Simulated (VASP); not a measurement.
# Nb6N5 in VASP: relaxation of the atoms with PBEsol

Aim: the relaxation of the atoms of Nb6N5 with PBEsol.

All numbers are computed with VASP 6.6.1; they aren't measurements. Logs are shortened: lines on timing, memory, paths and dates and some standing lists are left out, and cuts for length are marked.

## Step 1: The cell of the first run

The cell holds a slab with vacuum, 11 atoms: a = 3.097 Å, b = 3.097 Å, c = 27.645 Å, α = 90.00°, β = 90.00°, γ = 120.00°.

## Step 2: Relaxation of the atoms, PBEsol

The input, INCAR:

```
SYSTEM = Nb6N5
ALGO     = Normal         ! electronic algorithm
DIPOL    = 0.5 0.5 0.500
EDIFF    = 1E-7           ! SCF threshold, eV
EDIFFG   = -0.02          ! ionic threshold
ENCUT    = 520            ! plane-wave cutoff, eV
GGA      = PS             ! functional
GGA_COMPAT= .FALSE.      
IBRION   = 2              ! ionic algorithm
IDIPOL   = 3            
ISIF     = 2              ! what is computed and relaxed
ISMEAR   = 0              ! smearing method
KPAR     = 4            
LASPH    = .TRUE.         ! aspherical terms in the spheres
LCHARG   = .FALSE.        ! write CHGCAR
LDIPOL   = .TRUE.       
LREAL    = .FALSE.        ! projectors in reciprocal space
LWAVE    = .FALSE.        ! write WAVECAR
NELM     = 120            ! most SCF steps
NELMDL   = -8           
NELMIN   = 4            
NSW      = 80             ! ionic steps
PREC     = Accurate       ! precision mode
SIGMA    = 0.1            ! smearing width, eV
```

The input, KPOINTS:

```
k-points
0
G
  12 12 1
  0 0 0
```

The input, POSCAR:

```
Nb6N5
1.0
    3.0974787951      0.0000000000      0.0000000000
   -1.5487393975      2.6824953242      0.0000000000
    0.0000000000      0.0000000000     27.6454042283
Nb N
6 5
Direct
    0.3333333333      0.6666666667      0.2712928318
    0.0000000000      0.0000000000      0.3627756991
    0.6666666667      0.3333333333      0.4542585664
    0.3333333333      0.6666666667      0.5457414336
    0.0000000000      0.0000000000      0.6372243009
    0.6666666667      0.3333333333      0.7287071682
    0.6666666667      0.3333333333      0.3170342655
    0.3333333333      0.6666666667      0.4085171327
    0.0000000000      0.0000000000      0.5000000000
    0.6666666667      0.3333333333      0.5914828673
    0.3333333333      0.6666666667      0.6829657345
```

Potentials or basis: VASP PAW PBE potentials, release 64 (Nb_sv, N).

Launch:

```sh
> cat potpaw_PBE.64/Nb_sv/POTCAR potpaw_PBE.64/N/POTCAR > POTCAR
> mpirun -np 4 vasp_std > vasp.out
```

OUTCAR:

```text
SYSTEM = Nb6N5
   EDIFF = 1E-7
   EDIFFG = -0.02
   ENCUT = 520
   GGA = PS
   IBRION = 2
   ISIF = 2
   ISMEAR = 0
   LASPH = .TRUE.
   LREAL = .FALSE.
   NELM = 120
   NELMDL = -8
   NELMIN = 4
   NSW = 80
   PREC = Accurate

 ion  position               nearest neighbor table
   1  0.333  0.667  0.271-   7 2.19   7 2.19   7 2.19
   2  0.000  0.000  0.363-   7 2.19   8 2.19   8 2.19   7 2.19   7 2.19   8 2.19
   3  0.667  0.333  0.454-   9 2.19   9 2.19   9 2.19   8 2.19   8 2.19   8 2.19
   4  0.333  0.667  0.546-   9 2.19   9 2.19   9 2.19  10 2.19  10 2.19  10 2.19
   5  0.000  0.000  0.637-  10 2.19  11 2.19  11 2.19  10 2.19  10 2.19  11 2.19
   6  0.667  0.333  0.729-  11 2.19  11 2.19  11 2.19
   7  0.667  0.333  0.317-   2 2.19   2 2.19   2 2.19   1 2.19   1 2.19   1 2.19
   8  0.333  0.667  0.409-   2 2.19   2 2.19   2 2.19   3 2.19   3 2.19   3 2.19
   9  0.000  0.000  0.500-   3 2.19   4 2.19   4 2.19   3 2.19   3 2.19   4 2.19
  10  0.667  0.333  0.591-   5 2.19   5 2.19   5 2.19   4 2.19   4 2.19   4 2.19
  11  0.333  0.667  0.683-   5 2.19   5 2.19   5 2.19   6 2.19   6 2.19   6 2.19

  LATTYP: Found a hexagonal cell.
 ALAT       =     3.0974787951
 C/A-ratio  =     8.9251310685

  Lattice vectors:

 A1 = (   3.0974787951,   0.0000000000,   0.0000000000)
 A2 = (  -1.5487393975,   2.6824953242,   0.0000000000)
 A3 = (   0.0000000000,   0.0000000000,  27.6454042283)

Analysis of symmetry for initial positions (statically):
=====================================================================
 Subroutine PRICEL returns:
 Original cell was already a primitive cell.

 Routine SETGRP: Setting up the symmetry group for a
 hexagonal supercell.

 Subroutine GETGRP returns: Found 12 space group operations
 (whereof 12 operations were pure point group operations)
 out of a pool of 24 trial point group operations.

The static configuration has the point symmetry D_3d.

Analysis of symmetry for dynamics (positions and initial velocities):
=====================================================================
 Subroutine PRICEL returns:
 Original cell was already a primitive cell.

 Routine SETGRP: Setting up the symmetry group for a
 hexagonal supercell.

 Subroutine GETGRP returns: Found 12 space group operations
 (whereof 12 operations were pure point group operations)
 out of a pool of 24 trial point group operations.

The dynamic configuration has the point symmetry D_3d.

 Subroutine INISYM returns: Found 12 space group operations
 (whereof 12 operations are pure point group operations),
 and found     1 'primitive' translations

----------------------------------------------------------------------------------------

                                     Primitive cell

  volume of cell :     229.7049

  direct lattice vectors                    reciprocal lattice vectors
     3.097478795  0.000000000  0.000000000     0.322843211  0.186393615  0.000000000
    -1.548739397  2.682495324  0.000000000     0.000000000  0.372787229  0.000000000
     0.000000000  0.000000000 27.645404228     0.000000000  0.000000000  0.036172378

  length of vectors
     3.097478795  3.097478795 27.645404228     0.372787229  0.372787229  0.036172378

  position of ions in fractional coordinates (direct lattice)
     0.333333333  0.666666667  0.271292832
     0.000000000  0.000000000  0.362775699
     0.666666667  0.333333333  0.454258566
     0.333333333  0.666666667  0.545741434
     0.000000000  0.000000000  0.637224301
     0.666666667  0.333333333  0.728707168
     0.666666667  0.333333333  0.317034265
     0.333333333  0.666666667  0.408517133
     0.000000000  0.000000000  0.500000000
     0.666666667  0.333333333  0.591482867
     0.333333333  0.666666667  0.682965735

  ion indices of the primitive-cell ions
[... 41 lines left out ...]
  0.000000  0.000000  0.000000      1.000000
  0.083333  0.000000  0.000000      6.000000
  0.166667  0.000000  0.000000      6.000000
  0.250000  0.000000  0.000000      6.000000
  0.333333 -0.000000  0.000000      6.000000
  0.416667 -0.000000  0.000000      6.000000
[... 11 lines left out ...]
  0.333333  0.250000  0.000000     12.000000
  0.333333  0.333333  0.000000      2.000000
   k-points           NKPTS =     19   k-points in BZ     NKDIM =     19   number of bands    NBANDS=     61
   number of dos      NEDOS =    301   number of ions     NIONS =     11
   total plane-waves  NPLWV = 120960
   dimension x,y,z NGX =    24 NGY =   24 NGZ =  210
   dimension x,y,z NGXF=    48 NGYF=   48 NGZF=  420
   ions per type =               6   5
   NGX,Y,Z   is equivalent  to a cutoff of  12.88, 12.88, 12.63 a.u.
   NGXF,Y,Z  is equivalent  to a cutoff of  25.76, 25.76, 25.26 a.u.
 SYSTEM =  Nb6N5
   PREC   = accura    normal or accurate (medium, high low for compatibility)
   ISTART =      0    job   : 0-new  1-cont  2-samecut
   ICHARG =      2    charge: 1-file 2-atom 10-const
   ISPIN  =      1    spin polarized calculation?
   LNONCOLLINEAR =      F non collinear calculations
   LSORBIT =      F    spin-orbit coupling
   LASPH  =      T    aspherical Exc in radial PAW
   ENCUT  =  520.0 eV  38.22 Ry    6.18 a.u.   5.76  5.76 51.40*2*pi/ulx,y,z
   NELM   =    120;   NELMIN=  4; NELMDL= -8     # of ELM steps
   EDIFF  = 0.1E-06   stopping-criterion for ELM
   LREAL  =      F    real-space projection
   EDIFFG = -.2E-01   stopping-criterion for IOM
   NSW    =     80    number of steps for IOM
   IBRION =      2    ionic relax: 0-MD 1-quasi-New 2-CG
   NFREE  =      1    steps in history (QN), initial steepest desc. (CG)
   ISIF   =      2    stress and relaxation
   ISYM   =      2    0-nonsym 1-usesym 2-fastsym
   POTIM  = 0.5000    time-step for ionic-motion
   TEBEG  =    0.0;   TEEND  =   0.0 temperature during run
   PSTRESS=    0.0 pullay stress
   NELECT =     103.0000    total number of electrons
   NUPDOWN=      -1.0000    fix difference up-down
   EMIN   =  10.00;   EMAX   =-10.00  energy-range for DOS
   EFERMI =   0.00;   METHOD = LEGACY
   ISMEAR =     0;   SIGMA  =   0.10  broadening in eV -4-tet -1-fermi 0-gaus
   EFERMI_NEDOS =   21; number of points for ismear=-14 and -15
   IALGO  =     38    algorithm
   IMIX   =      4    mixing-type and parameters
     AMIX     =   0.40;   BMIX     =  1.00
     AMIX_MAG =   1.60;   BMIX_MAG =  1.00
  volume/ion in A,a.u.               =      20.88       140.92
  Fermi-wavevector in a.u.,A,eV,Ry     =   1.253037  2.367896 21.362523  1.570101
  Thomas-Fermi vector in A             =   2.386909
   LORBIT       =      0    0 simple, 1 ext, 2 COOP (PROOUT), +10 PAW based schemes
   GGA     = PS    functional components
   LHFCALC =     F    Hartree Fock is set to
   AEXX    =    0.0000 exact exchange contribution
   IVDW    =     0    specifies the selected vdW correction
   LEPSILON=     F    determine dielectric tensor
   LRPA    =     F    only Hartree local field effects (RPA)
 conjugate gradient relaxation of ions
 non-spin polarized calculation
 Gauss-broadening in eV      SIGMA  =   0.10
  energy-cutoff  :      520.00
  volume of cell :      229.70
 maximum number of plane-waves:      6228
 NGX is ok and might be reduce to    24

--------------------------------------- Ionic step        1  -------------------------------------------

 number of electron     103.0000001 magnetization

 Free energy of the ion-electron system (eV)
  ---------------------------------------------------
  ext. energy  EPLUGINS =         0.00000000
  ---------------------------------------------------
  free energy    TOTEN  =      -117.69249346 eV

  energy without entropy =     -117.65206341  energy(sigma->0) =     -117.67227843

------------------------ aborting loop because EDIFF is reached ----------------------------------------

  FORCE on cell =-STRESS in cart. coord.  units (eV):
  Direction    XX          YY          ZZ          XY          YZ          ZX
  --------------------------------------------------------------------------------------
  -------------------------------------------------------------------------------------
  Total       -5.2520807     -5.2520807     -4.4365289     -0.0000000      0.0000000      0.0000000
  in kB      -36.6329348    -36.6329348    -30.9445116     -0.0000000      0.0000000      0.0000000
  external PRESSURE =     -34.7367938 kB  Pullay stress =       0.0000000 kB
[... 257 lines left out ...]
--------------------------------------- Ionic step        7  -------------------------------------------

 number of electron     102.9999998 magnetization

 dipolmoment           0.000000      0.000000     -0.000000 electrons x Angstroem

------------------------ aborting loop because EDIFF is reached ----------------------------------------

  FORCE on cell =-STRESS in cart. coord.  units (eV):
  Direction    XX          YY          ZZ          XY          YZ          ZX
  --------------------------------------------------------------------------------------
  -------------------------------------------------------------------------------------
  Total       -2.1000725     -2.1000725      0.0653537     -0.0000000     -0.0000000      0.0000000
  in kB      -14.6478743    -14.6478743      0.4558380     -0.0000000     -0.0000000      0.0000000
  external PRESSURE =      -9.6133036 kB  Pullay stress =       0.0000000 kB
[... 77 lines left out ...]
--------------------------------------- Ionic step        9  -------------------------------------------

 number of electron     102.9999998 magnetization

 dipolmoment           0.000000      0.000000      0.000000 electrons x Angstroem

 Free energy of the ion-electron system (eV)
  ---------------------------------------------------
  ext. energy  EPLUGINS =         0.00000000
  ---------------------------------------------------
  free energy    TOTEN  =      -117.91007842 eV

  energy without entropy =     -117.87691816  energy(sigma->0) =     -117.89349829

 E-fermi :   5.1118     XC(G=0):  -7.9605

 val. band max:        5.0902271570   @ k =   0.1667   0.0833   0.0000
 cond. band min:       5.1292365489   @ k =   0.2500   0.2500   0.0000
 fundamental gap:      0.0390093920
 Fermi energy:         5.1117537215

 k-point     1 :       0.0000    0.0000    0.0000
  band No.  band energies     occupation
      1     -51.1511      2.00000
      2     -51.1473      2.00000
      3     -51.0387      2.00000
      4     -50.9705      2.00000
      5     -50.3347      2.00000
      6     -50.3347      2.00000
[... 1205 lines left out ...]
     60       7.2214      0.00000
     61       7.5425      0.00000

------------------------ aborting loop because EDIFF is reached ----------------------------------------

 vacuum level on the upper side and lower side of the slab       (xc-potential included)        -0.107        -0.107

  FORCE on cell =-STRESS in cart. coord.  units (eV):
  Direction    XX          YY          ZZ          XY          YZ          ZX
  --------------------------------------------------------------------------------------
  -------------------------------------------------------------------------------------
  Total       -2.1169580     -2.1169580      0.1055233     -0.0000000      0.0000000      0.0000000
  in kB      -14.7656495    -14.7656495      0.7360182     -0.0000000      0.0000000      0.0000000
  external PRESSURE =      -9.5984269 kB  Pullay stress =       0.0000000 kB
[... 26 lines left out ...]
  FREE ENERGIE OF THE ION-ELECTRON SYSTEM (eV)
  ---------------------------------------------------
  free  energy   TOTEN  =      -117.9100784246 eV

  energy  without entropy=     -117.8769181554  energy(sigma->0) =     -117.89349829

 reached required accuracy - stopping structural energy minimisation

 vacuum level on the upper side and lower side of the slab         9.902         9.902
```

Run time: 25 min. Hardware: 4 MPI ranks of AMD EPYC 7R43 (Zen 3), shared host; peak memory 0.44 GiB.

What came out:

```yaml
Free_energy: -117.9101 eV
Energy_gained_by_relaxing: 19.8 meV/atom
Ionic_steps: 9
Largest_force_after_relaxing: 0.017 eV/Å
Band_gap_on_the_k_mesh: zero (an odd number of electrons rules out a gap without spin polarisation)
```

Forces on the atoms (eV/Å):
```
Nb   0.000  0.000  0.000
Nb   0.000  0.000 -0.004
Nb   0.000  0.000 -0.011
Nb   0.000  0.000  0.011
Nb   0.000  0.000  0.004
Nb   0.000  0.000  0.000
N    0.000  0.000 -0.009
N    0.000  0.000 -0.017
N    0.000  0.000  0.000
N    0.000  0.000  0.017
N    0.000  0.000  0.009
```

Step by step:
```csv
step,energy change (eV),largest force (eV/Å),pressure (GPa)
1,0.0000,1.2833,-3.47
2,-0.1686,0.4758,-2.15
3,-0.1785,0.4587,-1.66
4,-0.2129,0.1785,-1.10
5,-0.2160,0.1249,-0.86
6,-0.2160,0.1214,-0.83
7,-0.2174,0.0332,-0.96
8,-0.2174,0.0328,-0.96
9,-0.2176,0.0173,-0.96
```

Final structure:
```
Nb N
1.0
     3.09748    0.00000    0.00000
    -1.54874    2.68250    0.00000
     0.00000    0.00000   27.64540
Nb N
6 5
Cartesian
  0.0000 1.7883 7.6073
  3.0975 0.0000 9.9932
  1.5487 0.8942 12.5586
  0.0000 1.7883 15.0868
  0.0000 0.0000 17.6522
  1.5487 0.8942 20.0381
  1.5487 0.8942 8.7124
  0.0000 1.7883 11.2522
  3.0975 0.0000 13.8227
  1.5487 0.8942 16.3932
  0.0000 1.7883 18.9330
```

Levels at points of the mesh, in eV from the Fermi level:
```csv
k point,band 49,band 50,band 51,band 52,band 53,band 54
"(0.00, 0.00, 0.00)",-1.41,-1.19,-0.92,-0.91,-0.62,-0.62
"(0.50, 0.00, 0.00)",-0.19,-0.15,0.80,1.40,1.46,1.57
```

Caveat: the PAW data sets were made with another functional, which shifts forces and pressure a little; an odd number of electrons without spin polarisation forces a metal; a magnetic or distorted state may lie lower.

The gap in the log of VASP goes by the Fermi energy; the results here count the filled bands.